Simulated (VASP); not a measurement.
# GdO (P-6m2) in VASP: further runs

Runs on GdO. Level: PBE. Tasks: single point.

Program: VASP 6.6.1. These are calculated values, not measurements. Logs are shortened: lines on timing, memory, paths and dates and some standing lists are left out, and cuts for length are marked.

**1. The cell of the first run**

Symmetry: P-6m2, No. 187, hexagonal system. The conventional cell has a = 3.050 Å, b = 3.050 Å, c = 2.976 Å, α = 90.00°, β = 90.00°, γ = 120.00°. Within 3.0 Å of Gd (site symmetry -6m2) lie 6 O at 2.31 Å and 2 Gd at 2.98 Å. Within 3.0 Å of O (site symmetry -6m2) lie 6 Gd at 2.31 Å and 2 O at 2.98 Å.

**2. Single point, PBE, collinear spin, ferromagnetic start**

Contents of INCAR:

```
SYSTEM = GdO
ALGO = Normal ; EDIFF = 1E-7
ENCUT = 520 ; GGA = PE
ISIF = 2 ; ISMEAR = -1
ISPIN = 2 ; LASPH = .True.
LCHARG = .False. ; LMAXMIX = 6
LORBIT = 11 ; LREAL = .False.
LWAVE = .False. ; MAGMOM = 7 0
NBANDS = 23 ; NELM = 150
PREC = Accurate ; SIGMA = 0.05
```

Contents of KPOINTS:

```
k-points
0
Gamma
  10 10 9
  0 0 0
```

Contents of POSCAR:

```
GdO
1.0
    3.0497450208      0.0000000000      0.0000000000
   -1.5248725104      2.6411566574      0.0000000000
    0.0000000000      0.0000000000      2.9764000391
Gd O
1 1
Direct
    0.0000000000      0.0000000000      0.0000000000
    0.6666666667      0.3333333333      0.5000000000
```

Potentials or basis: VASP PAW PBE potentials, release 64 (Gd, O).

On the command line:

```
> cat potpaw_PBE.64/Gd/POTCAR potpaw_PBE.64/O/POTCAR > POTCAR
> mpirun -np 1 vasp_std > vasp.out
```

OUTCAR:

```text
SYSTEM = GdO
   EDIFF = 1E-7
   ENCUT = 520
   GGA = PE
   ISIF = 2
   ISMEAR = -1
   ISPIN = 2
   LASPH = .True.
   LORBIT = 11
   LREAL = .False.
   NELM = 150
   PREC = Accurate

 ion  position               nearest neighbor table
   1  0.000  0.000  0.000-   2 2.31   2 2.31   2 2.31   2 2.31   2 2.31   2 2.31
   2  0.667  0.333  0.500-   1 2.31   1 2.31   1 2.31   1 2.31   1 2.31   1 2.31

  LATTYP: Found a hexagonal cell.
 ALAT       =     3.0497450208
 C/A-ratio  =     0.9759504545

  Lattice vectors:

 A1 = (   3.0497450208,   0.0000000000,   0.0000000000)
 A2 = (  -1.5248725104,   2.6411566574,   0.0000000000)
 A3 = (   0.0000000000,   0.0000000000,   2.9764000391)

Analysis of symmetry for initial positions (statically):
=====================================================================
 Subroutine PRICEL returns:
 Original cell was already a primitive cell.

 Routine SETGRP: Setting up the symmetry group for a
 hexagonal supercell.

 Subroutine GETGRP returns: Found 12 space group operations
 (whereof 12 operations were pure point group operations)
 out of a pool of 24 trial point group operations.

The static configuration has the point symmetry D_3h.

Analysis of symmetry for dynamics (positions and initial velocities):
=====================================================================
 Subroutine PRICEL returns:
 Original cell was already a primitive cell.

 Routine SETGRP: Setting up the symmetry group for a
 hexagonal supercell.

 Subroutine GETGRP returns: Found 12 space group operations
 (whereof 12 operations were pure point group operations)
 out of a pool of 24 trial point group operations.

The dynamic configuration has the point symmetry D_3h.

Analysis of structural, dynamic, and magnetic symmetry:
=====================================================================
 Subroutine PRICEL returns:
 Original cell was already a primitive cell.

 Routine SETGRP: Setting up the symmetry group for a
 hexagonal supercell.

 Subroutine GETGRP returns: Found 12 space group operations
 (whereof 12 operations were pure point group operations)
 out of a pool of 24 trial point group operations.

The overall configuration has the point symmetry D_3h.

 Subroutine INISYM returns: Found 12 space group operations
 (whereof 12 operations are pure point group operations),
 and found     1 'primitive' translations

----------------------------------------------------------------------------------------

                                     Primitive cell

  volume of cell :      23.9745

  direct lattice vectors                    reciprocal lattice vectors
     3.049745021  0.000000000  0.000000000     0.327896265  0.189310997  0.000000000
    -1.524872510  2.641156657  0.000000000     0.000000000  0.378621994  0.000000000
     0.000000000  0.000000000  2.976400039     0.000000000  0.000000000  0.335976343

  length of vectors
     3.049745021  3.049745016  2.976400039     0.378621993  0.378621994  0.335976343

  position of ions in fractional coordinates (direct lattice)
     0.000000000  0.000000000  0.000000000
     0.666666667  0.333333333  0.500000000

  ion indices of the primitive-cell ions
   primitive index   ion index
                 1           1
                 2           2

----------------------------------------------------------------------------------------

 KPOINTS: k-points

Automatic generation of k-mesh.
 Grid dimensions read from file:
 generate k-points for:   10   10    9

 Generating k-lattice:

  Cartesian coordinates                     Fractional coordinates (reciprocal lattice)
     0.032789626  0.018931100  0.000000000     0.100000000  0.000000000  0.000000000
     0.000000000  0.037862199  0.000000000     0.000000000  0.100000000  0.000000000
     0.000000000  0.000000000  0.037330705     0.000000000  0.000000000  0.111111111

  Length of vectors
     0.037862199  0.037862199  0.037330705

  Shift w.r.t. Gamma in fractional coordinates (k-lattice)
     0.000000000  0.000000000  0.000000000

 Subroutine IBZKPT returns following result:
 ===========================================

 Found     70 irreducible k-points:

 Following reciprocal coordinates:
            Coordinates               Weight
  0.000000  0.000000  0.000000      1.000000
  0.100000  0.000000  0.000000      6.000000
  0.200000  0.000000  0.000000      6.000000
  0.300000  0.000000  0.000000      6.000000
  0.400000  0.000000  0.000000      6.000000
  0.500000  0.000000  0.000000      3.000000
[... 16 lines left out ...]
  0.300000  0.100000  0.111111     24.000000
  0.400000  0.100000  0.111111     24.000000
 [... further k-points ...]
   k-points           NKPTS =     70   k-points in BZ     NKDIM =     70   number of bands    NBANDS=     23
   number of dos      NEDOS =    301   number of ions     NIONS =      2
   total plane-waves  NPLWV =  13824
   dimension x,y,z NGX =    24 NGY =   24 NGZ =   24
   dimension x,y,z NGXF=    48 NGYF=   48 NGZF=   48
   ions per type =               1   1
   NGX,Y,Z   is equivalent  to a cutoff of  13.08, 13.08, 13.41 a.u.
   NGXF,Y,Z  is equivalent  to a cutoff of  26.17, 26.17, 26.81 a.u.
 SYSTEM =  GdO
   PREC   = accura    normal or accurate (medium, high low for compatibility)
   ISTART =      0    job   : 0-new  1-cont  2-samecut
   ICHARG =      2    charge: 1-file 2-atom 10-const
   ISPIN  =      2    spin polarized calculation?
   LNONCOLLINEAR =      F non collinear calculations
   LSORBIT =      F    spin-orbit coupling
   LASPH  =      T    aspherical Exc in radial PAW
   ENCUT  =  520.0 eV  38.22 Ry    6.18 a.u.   5.67  5.67  5.53*2*pi/ulx,y,z
   NELM   =    150;   NELMIN=  2; NELMDL= -5     # of ELM steps
   EDIFF  = 0.1E-06   stopping-criterion for ELM
   LREAL  =      F    real-space projection
   EDIFFG = 0.1E-05   stopping-criterion for IOM
   NSW    =      0    number of steps for IOM
   IBRION =     -1    ionic relax: 0-MD 1-quasi-New 2-CG
   NFREE  =      0    steps in history (QN), initial steepest desc. (CG)
   ISIF   =      2    stress and relaxation
   ISYM   =      2    0-nonsym 1-usesym 2-fastsym
   POTIM  = 0.5000    time-step for ionic-motion
   TEBEG  =    0.0;   TEEND  =   0.0 temperature during run
   PSTRESS=    0.0 pullay stress
   NELECT =      24.0000    total number of electrons
   NUPDOWN=      -1.0000    fix difference up-down
   EMIN   =  10.00;   EMAX   =-10.00  energy-range for DOS
   EFERMI =   0.00;   METHOD = LEGACY
   ISMEAR =    -1;   SIGMA  =   0.05  broadening in eV -4-tet -1-fermi 0-gaus
   EFERMI_NEDOS =   21; number of points for ismear=-14 and -15
   IALGO  =     38    algorithm
   IMIX   =      4    mixing-type and parameters
     AMIX     =   0.40;   BMIX     =  1.00
     AMIX_MAG =   1.60;   BMIX_MAG =  1.00
  volume/ion in A,a.u.               =      11.99        80.89
  Fermi-wavevector in a.u.,A,eV,Ry     =   1.637680  3.094766 36.490746  2.681994
  Thomas-Fermi vector in A             =   2.728779
   LORBIT       =     11    0 simple, 1 ext, 2 COOP (PROOUT), +10 PAW based schemes
   GGA     = PE    functional components
   LHFCALC =     F    Hartree Fock is set to
   AEXX    =    0.0000 exact exchange contribution
   IVDW    =     0    specifies the selected vdW correction
   LEPSILON=     F    determine dielectric tensor
   LRPA    =     F    only Hartree local field effects (RPA)
 spin polarized calculation
  energy-cutoff  :      520.00
  volume of cell :       23.97
 maximum number of plane-waves:       656
 NGX is ok and might be reduce to    24
   NGX = 11   NGY = 11   NGZ = 11

 number of electron      23.9999997 magnetization       6.9719363

 Free energy of the ion-electron system (eV)
  ---------------------------------------------------
  ext. energy  EPLUGINS =         0.00000000
  ---------------------------------------------------
  free energy    TOTEN  =       -20.89311899 eV

  energy without entropy =      -20.88055407  energy(sigma->0) =      -20.88683653

 E-fermi :   7.6236     XC(G=0): -12.9724

 val. band max:        7.6204744908   @ k =   0.3000   0.0000   0.3333
 cond. band min:       7.6259852152   @ k =   0.0000   0.0000   0.4444
 fundamental gap:      0.0055107245
 Fermi energy:         7.6235800227

 spin component 1

 k-point     1 :       0.0000    0.0000    0.0000
  band No.  band energies     occupation
      1     -37.6484      1.00000
      2     -14.3691      1.00000
      3     -14.0497      1.00000
      4     -14.0497      1.00000
      5     -13.2223      1.00000
      6       1.7078      1.00000
[... 15 lines left out ...]
     22      20.6070      0.00000
     23      24.7813      0.00000
[... 575 lines left out ...]
      1     -37.2597      1.00000
      2     -17.3624      1.00000
      3     -14.8754      1.00000
      4     -14.2037      1.00000
      5     -11.1017      1.00000
      6      -0.0475      1.00000
[... 15 lines left out ...]
     22      21.4239      0.00000
     23      23.2010      0.00000

 [... further k-points ...]

 spin component 2

 k-point     1 :       0.0000    0.0000    0.0000
  band No.  band energies     occupation
      1     -34.6757      1.00000
      2     -13.0995      1.00000
      3     -12.1836      1.00000
      4     -11.8115      1.00000
      5     -11.8115      1.00000
      6       1.9829      1.00000
[... 15 lines left out ...]
     22      21.5732      0.00000
     23      25.5602      0.00000
[... 575 lines left out ...]
      1     -34.1971      1.00000
      2     -16.1218      1.00000
      3     -12.8427      1.00000
      4     -11.9918      1.00000
      5     -10.2119      1.00000
      6       0.2653      1.00000
[... 15 lines left out ...]
     22      22.4897      0.00000
     23      24.2979      0.00000

 [... further k-points ...]
[... 5 lines left out ...]
  --------------------------------------------------------------------------------------
  -------------------------------------------------------------------------------------
  Total        7.2195576      7.2195576      7.2664097      0.0000000      0.0000000     -0.0000000
  in kB      482.4720655    482.4720635    485.6031177      0.0000000      0.0000000     -0.0000000
  external PRESSURE =     483.5157489 kB  Pullay stress =       0.0000000 kB

 VOLUME and BASIS-vectors are now :
 -----------------------------------------------------------------------------
  energy-cutoff  :      520.00
  volume of cell :       23.97
      direct lattice vectors                 reciprocal lattice vectors
     3.049745021  0.000000000  0.000000000     0.327896265  0.189310997  0.000000000
    -1.524872510  2.641156657  0.000000000     0.000000000  0.378621994  0.000000000
     0.000000000  0.000000000  2.976400039     0.000000000  0.000000000  0.335976343

 POSITION                                       TOTAL-FORCE (eV/Angst)
 -----------------------------------------------------------------------------------
      0.00000      0.00000      0.00000         0.000000      0.000000      0.000000
      1.52487      0.88039      1.48820         0.000000     -0.000000      0.000000
 -----------------------------------------------------------------------------------
    total drift:                               -0.000000     -0.000000      0.000000

  FREE ENERGIE OF THE ION-ELECTRON SYSTEM (eV)
  ---------------------------------------------------
  free  energy   TOTEN  =       -20.8931189902 eV

  energy  without entropy=      -20.8805540660  energy(sigma->0) =      -20.88683653

 total charge

# of ion       s       p       d       f       tot
--------------------------------------------------
    1        2.038   5.646   0.801   7.103  15.587
    2        1.568   3.525   0.000   0.000   5.093
--------------------------------------------------
tot          3.605   9.171   0.801   7.103  20.681

 magnetization (x)

# of ion       s       p       d       f       tot
--------------------------------------------------
    1       -0.004  -0.068   0.110   6.682   6.720
    2       -0.002  -0.012   0.000   0.000  -0.014
--------------------------------------------------
tot         -0.007  -0.080   0.110   6.682   6.705
```

It took 2.1 min on 1 thread of AMD EPYC 7R43 (Zen 3), shared host; peak memory 0.16 GiB.

What came out:

```
Free energy                                           : -20.8931 eV
Pressure                                              : 48.4 GPa
Net moment                                            : 6.97 μB per cell
Site moments                                          : Gd +6.72; O -0.01 μB
Valence electrons inside the program's atomic spheres : Gd 15.59; O 5.09
```

Stress tensor (GPa, compression positive):
```
48.25  0.00  0.00
 0.00 48.25  0.00
 0.00  0.00 48.56
```

Caveat: spin-orbit coupling is left out, which moves the levels of the heavy elements; a cell with one magnetic atom can't hold antiferromagnetic order, which such compounds often take; without U or exact exchange the f levels are misplaced, which can close gaps and shift moments and volumes. With open d or f shells a metallic result of PBE can be an artefact of self-interaction; +U or a hybrid may open a gap.

**3. Single point, PBE, collinear spin, ferromagnetic start**

This run uses another cell than the first one, of 12.24 Å³/atom, 1.021 times its volume.

Contents of INCAR:

```
PREC     = Accurate       # precision mode
ENCUT    = 520            # plane-wave cutoff, eV
EDIFF    = 1E-6           # SCF threshold, eV
ISMEAR   = -1             # smearing method
SIGMA    = 0.05           # smearing width, eV
LREAL    = False          # projectors in reciprocal space
LASPH    = True           # aspherical terms in the spheres
NELM     = 150            # most SCF steps
ALGO     = Normal         # electronic algorithm
ISIF     = 2              # what is computed and relaxed
LWAVE    = False          # write WAVECAR
LCHARG   = False          # write CHGCAR
ISPIN    = 2              # spin polarisation
MAGMOM   = 7 0            # initial moments
LORBIT   = 11             # projections on sites
LMAXMIX  = 6              # l up to which the mixer works
GGA      = PE             # functional
NBANDS   = 23             # bands
```

Contents of KPOINTS:

```
regular mesh
0
Gamma
  10 10 9
```

Contents of POSCAR:

```
GdO
1.0
    3.0712228061      0.0000000000      0.0000000000
   -1.5356114030      2.6597569650      0.0000000000
    0.0000000000      0.0000000000      2.9973612934
Gd O
1 1
Direct
    0.0000000000      0.0000000000      0.0000000000
    0.6666666667      0.3333333333      0.5000000000
```

Potentials or basis: VASP PAW PBE potentials, release 64 (Gd, O).

On the command line:

```
> cat potpaw_PBE.64/Gd/POTCAR potpaw_PBE.64/O/POTCAR > POTCAR
> mpirun -np 1 vasp_std > vasp.out
```

It took 2 min on 1 thread of AMD EPYC 7R43 (Zen 3), shared host; peak memory 0.16 GiB.

Results (log left out):

* Free energy: -21.0377 eV
* Pressure: 42.0 GPa
* Net moment: 7.01 μB per cell
* Site moments: Gd +6.74; O -0.01 μB
* Valence electrons inside the program's atomic spheres: Gd 15.56; O 5.08

Stress tensor (GPa, compression positive):
```
42.26  0.00  0.00
 0.00 42.26  0.00
 0.00  0.00 41.47
```

Levels at points of the mesh, in eV from the Fermi level:
Spin up:
```tsv
k point	band 14	band 15	band 16	band 17	band 18	band 19
(0.00, 0.00, 0.00)	-3.99	-3.25	-2.73	1.21	3.81	3.81
(0.50, 0.00, 0.00)	-3.95	-3.35	-2.19	3.82	5.75	5.76
```
Spin down:
```tsv
k point	band 5	band 6	band 7	band 8	band 9	band 10	band 11	band 12	band 13	band 14
(0.00, 0.00, 0.00)	-19.49	-5.55	-5.55	-4.53	-1.83	-0.28	0.98	0.98	0.98	0.98
(0.50, 0.00, 0.00)	-18.00	-7.22	-6.23	-4.79	-1.41	0.72	0.77	1.02	1.10	1.22
```

Caveat: spin-orbit coupling is left out, which moves the levels of the heavy elements; a cell with one magnetic atom can't hold antiferromagnetic order, which such compounds often take; without U or exact exchange the f levels are misplaced, which can close gaps and shift moments and volumes.

**4. Single point, PBE, collinear spin, ferromagnetic start**

This run uses another cell than the first one, of 12.50 Å³/atom, 1.043 times its volume.

Contents of INCAR:

```
SYSTEM = GdO
PREC = Accurate
ENCUT = 520
EDIFF = 1E-7
ISMEAR = -1
SIGMA = 0.05
LREAL = .FALSE.
LASPH = .TRUE.
NELM = 150
ALGO = Normal
ISIF = 2
LWAVE = .FALSE.
LCHARG = .FALSE.
ISPIN = 2
MAGMOM = 7 0
LORBIT = 11
LMAXMIX = 6
GGA = PE
NBANDS = 23
```

Contents of KPOINTS:

```
regular mesh
0
G
  10 10 9
  0 0 0
```

Contents of POSCAR:

```
GdO
1.0
    3.0924043224      0.0000000000      0.0000000000
   -1.5462021612      2.6781006961      0.0000000000
    0.0000000000      0.0000000000      3.0180334038
Gd O
1 1
Direct
    0.0000000000      0.0000000000      0.0000000000
    0.6666666667      0.3333333333      0.5000000000
```

On the command line:

```
> cat potpaw_PBE.64/Gd/POTCAR potpaw_PBE.64/O/POTCAR > POTCAR
> mpirun -np 1 vasp_std > vasp.out
```

It took 2.6 min on 1 thread of AMD EPYC 7R43 (Zen 3), shared host; peak memory 0.17 GiB.

Results (log left out):

```
Free energy                                           : -21.1637 eV
Pressure                                              : 36.6 GPa
Net moment                                            : 7.08 μB per cell
Site moments                                          : Gd +6.78; O -0.02 μB
Valence electrons inside the program's atomic spheres : Gd 15.53; O 5.07
```

Stress tensor (GPa, compression positive):
```
37.09  0.00  0.00
 0.00 37.09  0.00
 0.00  0.00 35.52
```

Levels at points of the mesh, in eV from the Fermi level:
Spin up:
| k point | band 13 | band 14 | band 15 | band 16 | band 17 | band 18 | band 19 | band 20 |
| --- | --- | --- | --- | --- | --- | --- | --- | --- |
| (0.00, 0.00, 0.00) | -4.12 | -4.07 | -3.32 | -2.71 | 1.04 | 3.70 | 3.70 | 6.93 |
| (0.50, 0.00, 0.00) | -4.10 | -4.01 | -3.41 | -2.17 | 3.71 | 5.62 | 5.64 | 7.89 |
Spin down:
| k point | band 5 | band 6 | band 7 | band 8 | band 9 | band 10 | band 11 | band 12 | band 13 | band 14 |
| --- | --- | --- | --- | --- | --- | --- | --- | --- | --- | --- |
| (0.00, 0.00, 0.00) | -19.54 | -5.47 | -5.47 | -4.51 | -1.73 | -0.27 | 0.93 | 0.93 | 0.93 | 0.93 |
| (0.50, 0.00, 0.00) | -18.01 | -7.14 | -6.12 | -4.75 | -1.32 | 0.68 | 0.73 | 0.98 | 1.04 | 1.16 |

Caveat: spin-orbit coupling is left out, which moves the levels of the heavy elements; a cell with one magnetic atom can't hold antiferromagnetic order, which such compounds often take; without U or exact exchange the f levels are misplaced, which can close gaps and shift moments and volumes. With open d or f shells a metallic result of PBE can be an artefact of self-interaction; +U or a hybrid may open a gap.

**5. Overview**

```csv
cell,gap on the mesh (eV),pressure (GPa),moment (μB)
"a = 3.050, b = 3.050, c = 2.976 Å, angles 90.0, 90.0, 120.0°, 2 atoms",none,48.4,6.97
"a = 3.071, b = 3.071, c = 2.997 Å, angles 90.0, 90.0, 120.0°, 2 atoms",none,42.0,7.01
"a = 3.092, b = 3.092, c = 3.018 Å, angles 90.0, 90.0, 120.0°, 2 atoms",none,36.6,7.08
```

Alike in all rows: task single point; level PBE; potentials or basis VASP PAW PBE potentials, release 64 (Gd, O); spin collinear, ferromagnetic start; k mesh 10 × 10 × 9; cutoff (eV) 520; smearing fermi-dirac 0.05 eV.

Caveats: spin-orbit coupling is left out, which moves the levels of the heavy elements; a cell with one magnetic atom can't hold antiferromagnetic order, which such compounds often take; without U or exact exchange the f levels are misplaced, which can close gaps and shift moments and volumes.

Absolute energies hang on the potentials; compare differences alone.
